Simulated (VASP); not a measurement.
A run of VASP 6.6.1 is set up as follows.

The input INCAR:

```
SYSTEM = ZnO
PREC     = Accurate       ! precision mode
ENCUT    = 600            ! plane-wave cutoff, eV
EDIFF    = 1E-7           ! SCF threshold, eV
ISMEAR   = -1             ! smearing method
SIGMA    = 0.02           ! smearing width, eV
LREAL    = .False.        ! projectors in reciprocal space
LASPH    = .True.         ! aspherical terms in the spheres
NELM     = 80             ! most SCF steps
ALGO     = Normal         ! electronic algorithm
ISIF     = 3              ! what is computed and relaxed
LWAVE    = .False.        ! write WAVECAR
LCHARG   = .False.        ! write CHGCAR
GGA      = PE             ! functional
IBRION   = 2              ! ionic algorithm
NSW      = 60             ! ionic steps
EDIFFG   = -0.005         ! ionic threshold
```

File KPOINTS:

```
regular mesh
0
Gamma
  12 12 7
  0 0 0
```

POSCAR

```
ZnO
1.0
    3.0550650385      0.0000000000      0.0000000000
   -1.5275325192      2.6457639335      0.0000000000
    0.0000000000      0.0000000000      4.9797560127
Zn O
2 2
Direct
    0.3333333333      0.6666666667      0.0000000000
    0.6666666667      0.3333333333      0.5000000000
    0.3333333333      0.6666666667      0.3760000000
    0.6666666667      0.3333333333      0.8760000000
```

Potentials or basis: VASP PAW PBE potentials, release 64 (Zn, O).

Launch:

```bash
$ cat potpaw_PBE.64/Zn/POTCAR potpaw_PBE.64/O/POTCAR > POTCAR
$ mpirun -np 1 vasp_std > vasp.out
```

(1) What does it give for the space group after relaxing (to 0.1 Å)?

(2) Estimate the relaxed volume.

(3) What does it give for the band gap on the k mesh?

Results:

(1) P6_3mc (No. 186).

(2) 12.41 Å³/atom.

(3) 0.72 eV.

Caveat: the volume moved by over 15 % at a fixed basis, so the end points are rough; semilocal functionals underestimate gaps, and a narrow one can read as zero.

The PBE cell relaxation behind this (4 atoms in its input) took 7 min (wall time) on one MPI rank of Intel Xeon 6975P-C (Granite Rapids). The host was shared with other jobs, which can slow a run.
